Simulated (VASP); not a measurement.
# NaCl (I4/mmm) in VASP: a series of runs, part 3 of 3

VASP 6.6.1. Earlier steps stand in the parts before.

## 6. Single point, r2SCAN (epitaxial xy strain +2.0%)

POSCAR reads:

```
NaCl
1.0
    0.0000000000      2.8587528019      2.7831063769
    2.8587528019      0.0000000000      2.7831063769
    2.8587528019      2.8587528019      0.0000000000
Na Cl
1 1
Direct
    0.0000000000      0.0000000000      0.0000000000
    0.5000000000      0.5000000000      0.5000000000
```

INCAR.step1 reads:

```
PREC     = Accurate       # precision mode
ENCUT    = 520            # plane-wave cutoff, eV
ISMEAR   = 0              # smearing method
SIGMA    = 0.01           # smearing width, eV
LREAL    = F              # projectors in reciprocal space
LASPH    = T              # aspherical terms in the spheres
NELM     = 60             # most SCF steps
NBANDS   = 14             # bands
GGA      = PE             # functional
ALGO     = Normal         # electronic algorithm
EDIFF    = 1E-4           # SCF threshold, eV
LWAVE    = T              # write WAVECAR
LCHARG   = F              # write CHGCAR
```

INCAR.step2 reads:

```
PREC     = Accurate       # precision mode
ENCUT    = 520            # plane-wave cutoff, eV
EDIFF    = 1E-6           # SCF threshold, eV
ISMEAR   = 0              # smearing method
SIGMA    = 0.01           # smearing width, eV
LREAL    = F              # projectors in reciprocal space
LASPH    = T              # aspherical terms in the spheres
NELM     = 60             # most SCF steps
ALGO     = Normal         # electronic algorithm
ISIF     = 2              # what is computed and relaxed
LWAVE    = F              # write WAVECAR
LCHARG   = F              # write CHGCAR
METAGGA  = R2SCAN         # meta-GGA
LMIXTAU  = T            
NBANDS   = 14             # bands
ISTART   = 1
```

KPOINTS reads:

```
Automatic mesh
0
Gamma
  8 8 8
```

Potentials or basis: VASP PAW PBE potentials, release 64 (Na_pv, Cl).

Started as:

```console
$ cat potpaw_PBE.64/Na_pv/POTCAR potpaw_PBE.64/Cl/POTCAR > POTCAR
$ cp INCAR.step1 INCAR
$ mpirun -np 1 vasp_std > vasp.out
$ cp INCAR.step2 INCAR
$ mpirun -np 1 vasp_std > vasp.out
```

OUTCAR:

```text
PREC = Accurate
   ENCUT = 520
   EDIFF = 1E-6
   ISMEAR = 0
   LREAL = F
   LASPH = T
   NELM = 60
   ISIF = 2
   METAGGA = R2SCAN
   ISTART = 1

 ion  position               nearest neighbor table
   1  0.000  0.000  0.000-
   2  0.500  0.500  0.500-

  LATTYP: Found a body centered tetragonal cell.
 ALAT       =     4.0428869839
 C/A-ratio  =     1.3767915789

  Lattice vectors:

 A1 = (   0.0000000000,  -2.8587528019,  -2.7831063769)
 A2 = (   0.0000000000,   2.8587528019,  -2.7831063769)
 A3 = (   2.8587528019,   0.0000000000,   2.7831063769)

Analysis of symmetry for initial positions (statically):
=====================================================================
 Subroutine PRICEL returns:
 Original cell was already a primitive cell.

 Routine SETGRP: Setting up the symmetry group for a
 body centered tetragonal supercell.

 Subroutine GETGRP returns: Found 16 space group operations
 (whereof 16 operations were pure point group operations)
 out of a pool of 16 trial point group operations.

The static configuration has the point symmetry D_4h.

Analysis of symmetry for dynamics (positions and initial velocities):
=====================================================================
 Subroutine PRICEL returns:
 Original cell was already a primitive cell.

 Routine SETGRP: Setting up the symmetry group for a
 body centered tetragonal supercell.

 Subroutine GETGRP returns: Found 16 space group operations
 (whereof 16 operations were pure point group operations)
 out of a pool of 16 trial point group operations.

The dynamic configuration has the point symmetry D_4h.

 Subroutine INISYM returns: Found 16 space group operations
 (whereof 16 operations are pure point group operations),
 and found     1 'primitive' translations

----------------------------------------------------------------------------------------

                                     Primitive cell

  volume of cell :      45.4897

  direct lattice vectors                    reciprocal lattice vectors
     0.000000000  2.858752802  2.783106377    -0.174901446  0.174901446  0.179655368
     2.858752802  0.000000000  2.783106377     0.174901446 -0.174901446  0.179655368
     2.858752802  2.858752802  0.000000000     0.174901446  0.174901446 -0.179655368

  length of vectors
     3.989755467  3.989755467  4.042886984     0.305707512  0.305707512  0.305707512

  position of ions in fractional coordinates (direct lattice)
     0.000000000  0.000000000  0.000000000
     0.500000000  0.500000000  0.500000000

  ion indices of the primitive-cell ions
   primitive index   ion index
                 1           1
                 2           2

----------------------------------------------------------------------------------------

 KPOINTS: Automatic mesh

Automatic generation of k-mesh.
 Grid dimensions read from file:
 generate k-points for:    8    8    8

 Generating k-lattice:
[... 22 lines left out ...]
  0.375000 -0.000000  0.000000      8.000000
  0.500000  0.000000  0.000000      4.000000
  0.125000  0.125000  0.000000      2.000000
[... 16 lines left out ...]
  0.250000  0.000000  0.125000     16.000000
  0.375000 -0.000000  0.125000     16.000000
 [... further k-points ...]
   k-points           NKPTS =     59   k-points in BZ     NKDIM =     59   number of bands    NBANDS=     14
   number of dos      NEDOS =    301   number of ions     NIONS =      2
   total plane-waves  NPLWV =  27000
   dimension x,y,z NGX =    30 NGY =   30 NGZ =   30
   dimension x,y,z NGXF=    60 NGYF=   60 NGZF=   60
   ions per type =               1   1
   NGX,Y,Z   is equivalent  to a cutoff of  12.50, 12.50, 12.34 a.u.
   NGXF,Y,Z  is equivalent  to a cutoff of  25.00, 25.00, 24.67 a.u.
 SYSTEM =  unknown system
   PREC   = accura    normal or accurate (medium, high low for compatibility)
   ISTART =      1    job   : 0-new  1-cont  2-samecut
   ICHARG =      0    charge: 1-file 2-atom 10-const
   ISPIN  =      1    spin polarized calculation?
   LNONCOLLINEAR =      F non collinear calculations
   LSORBIT =      F    spin-orbit coupling
   LASPH  =      T    aspherical Exc in radial PAW
   ENCUT  =  520.0 eV  38.22 Ry    6.18 a.u.   7.42  7.42  7.52*2*pi/ulx,y,z
   NELM   =     60;   NELMIN=  2; NELMDL=  0     # of ELM steps
   EDIFF  = 0.1E-05   stopping-criterion for ELM
   LREAL  =      F    real-space projection
   EDIFFG = 0.1E-04   stopping-criterion for IOM
   NSW    =      0    number of steps for IOM
   IBRION =     -1    ionic relax: 0-MD 1-quasi-New 2-CG
   NFREE  =      0    steps in history (QN), initial steepest desc. (CG)
   ISIF   =      2    stress and relaxation
   ISYM   =      2    0-nonsym 1-usesym 2-fastsym
   POTIM  = 0.5000    time-step for ionic-motion
   TEBEG  =    0.0;   TEEND  =   0.0 temperature during run
   PSTRESS=    0.0 pullay stress
   NELECT =      14.0000    total number of electrons
   NUPDOWN=      -1.0000    fix difference up-down
   EMIN   =  10.00;   EMAX   =-10.00  energy-range for DOS
   EFERMI =   0.00;   METHOD = LEGACY
   ISMEAR =     0;   SIGMA  =   0.01  broadening in eV -4-tet -1-fermi 0-gaus
   EFERMI_NEDOS =   21; number of points for ismear=-14 and -15
   IALGO  =     38    algorithm
   IMIX   =      4    mixing-type and parameters
     AMIX     =   0.40;   BMIX     =  1.00
     AMIX_MAG =   1.60;   BMIX_MAG =  1.00
  volume/ion in A,a.u.               =      22.74       153.49
  Fermi-wavevector in a.u.,A,eV,Ry     =   1.105299  2.088713 16.622050  1.221686
  Thomas-Fermi vector in A             =   2.241784
   LORBIT       =      0    0 simple, 1 ext, 2 COOP (PROOUT), +10 PAW based schemes
   METAGGA = R2SCAN    functional components
   LHFCALC =     F    Hartree Fock is set to
   AEXX    =    0.0000 exact exchange contribution
   IVDW    =     0    specifies the selected vdW correction
   LEPSILON=     F    determine dielectric tensor
   LRPA    =     F    only Hartree local field effects (RPA)
 non-spin polarized calculation
 Gauss-broadening in eV      SIGMA  =   0.01
  energy-cutoff  :      520.00
  volume of cell :       45.49
 maximum number of plane-waves:      1250
 NGX is ok and might be reduce to    30

 number of electron      13.9999997 magnetization

 Free energy of the ion-electron system (eV)
  ---------------------------------------------------
  ext. energy  EPLUGINS =         0.00000000
  ---------------------------------------------------
  free energy    TOTEN  =       -13.78183999 eV

  energy without entropy =      -13.78183999  energy(sigma->0) =      -13.78183999

 E-fermi :  -1.0758     XC(G=0):  -8.5772

 val. band max:       -1.2379916063   @ k =   0.0000   0.0000   0.0000
 cond. band min:       4.6177919323   @ k =   0.0000   0.0000   0.0000
 fundamental gap:      5.8557835386
 Fermi energy:        -1.0757681837

 k-point     1 :       0.0000    0.0000    0.0000
  band No.  band energies     occupation
      1     -22.7902      2.00000
      2     -22.7899      2.00000
      3     -22.7863      2.00000
      4     -14.4360      2.00000
      5      -1.2599      2.00000
      6      -1.2380      2.00000
      7      -1.2380      2.00000
      8       4.6178      0.00000
      9      10.4392      0.00000
     10      10.4392      0.00000
     11      10.6373      0.00000
     12      12.5686      0.00000
     13      12.8969      0.00000
     14      14.2983      0.00000
[... 377 lines left out ...]
      1     -22.8078      2.00000
      2     -22.7928      2.00000
      3     -22.7896      2.00000
      4     -14.1770      2.00000
      5      -2.6905      2.00000
      6      -1.5834      2.00000
      7      -1.5292      2.00000
      8       6.8588      0.00000
      9       9.2147      0.00000
     10      10.1080      0.00000
     11      11.1413      0.00000
     12      13.0714      0.00000
     13      14.4183      0.00000
     14      15.9677      0.00000

 [... further k-points ...]

------------------------ aborting loop because EDIFF is reached ----------------------------------------

  FORCE on cell =-STRESS in cart. coord.  units (eV):
  Direction    XX          YY          ZZ          XY          YZ          ZX
  --------------------------------------------------------------------------------------
  -------------------------------------------------------------------------------------
  Total       -0.3834863     -0.3834863     -0.0587593      0.0000000      0.0000000     -0.0000000
  in kB      -13.5066433    -13.5066433     -2.0695410      0.0000000      0.0000000     -0.0000000
  external PRESSURE =      -9.6942759 kB  Pullay stress =       0.0000000 kB

 VOLUME and BASIS-vectors are now :
 -----------------------------------------------------------------------------
  energy-cutoff  :      520.00
  volume of cell :       45.49
      direct lattice vectors                 reciprocal lattice vectors
     0.000000000  2.858752802  2.783106377    -0.174901446  0.174901446  0.179655368
     2.858752802  0.000000000  2.783106377     0.174901446 -0.174901446  0.179655368
     2.858752802  2.858752802  0.000000000     0.174901446  0.174901446 -0.179655368

 POSITION                                       TOTAL-FORCE (eV/Angst)
 -----------------------------------------------------------------------------------
      0.00000      0.00000      0.00000        -0.000000     -0.000000     -0.000000
      2.85875      2.85875      2.78311         0.000000      0.000000      0.000000
 -----------------------------------------------------------------------------------
    total drift:                               -0.000000      0.000000      0.000000

  FREE ENERGIE OF THE ION-ELECTRON SYSTEM (eV)
  ---------------------------------------------------
  free  energy   TOTEN  =       -13.7818399939 eV

  energy  without entropy=      -13.7818399939  energy(sigma->0) =      -13.78183999
```

Wall time 80 s (1 thread of AMD EPYC 9R45 (Zen 5), shared host); peak memory 0.15 GiB.

What came out:

* Free energy: -13.7818 eV
* Pressure: -1.0 GPa
* Band gap on the k mesh: 5.86 eV

Stress tensor (GPa, compression positive):
```
-1.35  0.00  0.00
 0.00 -1.35  0.00
 0.00  0.00 -0.21
```

Caveat: the cell differs from its parent crystal (epitaxial xy strain +2.0%); the PAW data sets were made with another functional, which shifts forces and pressure a little.

## 7. Overview

```csv
cell,gap on the mesh (eV),pressure (GPa)
"a = 3.931, b = 3.931, c = 3.845 Å, angles 60.7, 60.7, 58.6°, 2 atoms",6.19,1.4
"a = 3.944, b = 3.944, c = 3.884 Å, angles 60.5, 60.5, 59.0°, 2 atoms",6.12,0.8
"a = 3.954, b = 3.954, c = 3.924 Å, angles 60.2, 60.2, 59.5°, 2 atoms",6.06,0.3
"a = 3.977, b = 3.977, c = 4.003 Å, angles 59.8, 59.8, 60.4°, 2 atoms",5.93,-0.6
"a = 3.990, b = 3.990, c = 4.043 Å, angles 59.6, 59.6, 60.9°, 2 atoms",5.86,-1.0
```

Alike in all rows: task single point; level r2SCAN; potentials or basis VASP PAW PBE potentials, release 64 (Na_pv, Cl); no spin polarisation; k mesh 8 × 8 × 8; cutoff (eV) 520; smearing gaussian 0.01 eV.

Caveats: the PAW data sets were made with another functional, which shifts forces and pressure a little.

Total energies depend on the potentials used, so only differences within one code and one set of settings carry meaning.
